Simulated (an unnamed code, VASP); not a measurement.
## Two plane-wave programs on TiAs

INCAR

```
AGGAC = 1.0
AGGAX = 1.0
ALDAC = 0.0
ALDAX = 1.0
ALGO = Normal
EDIFF = 1E-7
EDIFFG = -0.01
ENCUT = 500
GGA = B5
GGA_COMPAT = F
IBRION = 2
ISIF = 3
ISMEAR = -1
LASPH = T
LCHARG = F
LREAL = F
LWAVE = F
NELM = 120
NELMIN = 4
NSW = 60
PREC = Accurate
SIGMA = 0.05
```

KPOINTS

```
k-points
0
Gamma
  8 8 9
```

File POSCAR:

```
TiAs
1.0
    3.5863300000      0.0000000000      0.0000000000
    0.0000000000      3.5863300000      0.0000000000
    0.0000000000      0.0000000000      2.8093200000
Ti As
1 1
Direct
    0.0000000000      0.0000000000      0.0000000000
    0.5000000000      0.5000000000      0.0000000000
```

Contents of input.yaml:

```yaml
crystal:
  lattice:
    - [3.58633, 0.0, 0.0]
    - [0.0, 3.58633, 0.0]
    - [0.0, 0.0, 2.80932]
  atoms:
    - { symbol: Ti, position: [0.0, 0.0, 0.0] }
    - { symbol: As, position: [0.5, 0.5, 0.0] }
hamiltonian:
  xc: blyp
  pseudopotentials: { kind: paw }
kpoints:
  mp_grid: { grid: [8, 8, 9] }
scf:
  occupations: { method: fermi_dirac, width: 0.05 }
output:
  forces: true
  stress: true
  eigenvalues: true
  write_density: true
  write_potential: true
  elf: true
  volumetric_format: npy
relax:
  f_tol: 0.01
  max_steps: 40
  cell: { stress_tol: 0.05 }
```

Alike in both runs: task relaxation of cell and atoms; functional BLYP; k mesh 8 × 8 × 9; occupations fermi-dirac, width 0.05 eV; no spin polarisation.

|  | VASP | unnamed code |
| --- | --- | --- |
| version | VASP 6.6.1 | unnamed code |
| potentials or method | VASP PAW PBE potentials, release 64 (Ti_sv, As) | unnamed-code PAW |
| plane-wave cutoff (eV) | 500 | 420 |
| valence electrons in the cell | 17 | 27 |

The unnamed code gave:

```
gap on the k mesh at the Fermi level, each at its own relaxed structure (eV)  : none
relaxed volume (Å³/atom)                                                      : 20.23
relaxed length of the cell vector where the two differ most in proportion (Å) : 3.683
```

Problem. Which values does VASP return?

Solution. gap on the k mesh at the Fermi level, each at its own relaxed structure (eV): none; relaxed volume (Å³/atom): 20.30; relaxed length of the cell vector where the two differ most in proportion (Å): 3.688.

VASP's potentials were made for PBE, not for BLYP. A gap of «none» marks a metal or a gap that the smearing closes. VASP's potentials hold 17 valence electrons a cell and the unnamed code's 27, so a difference there can come from the potentials and not from the codes.

Noted on the unnamed code's run: the plane-wave basis is chosen anew once the cell has moved, so the energies of steps on either side of that aren't comparable.

Run times:

|  | VASP | unnamed code |
| --- | --- | --- |
| wall time | not given | 9.9 s |
| run on | 1 core | 2 threads |
| processor | Intel Xeon 8481C | Arm Neoverse V2 |
| launch command | `mpirun -np 1 vasp_std > vasp.out` | `dft run input.yaml --threads 2 --pin off --max-ram 5632MiB --backend cpu --events-out ev --progress --plain --runs-dir out` |

Each time is that of a single run on a host shared with other jobs, which can slow it. The unnamed code's time covers its whole relaxation, of 7 steps. The unnamed code was a development build. These times show the scale of the cost.
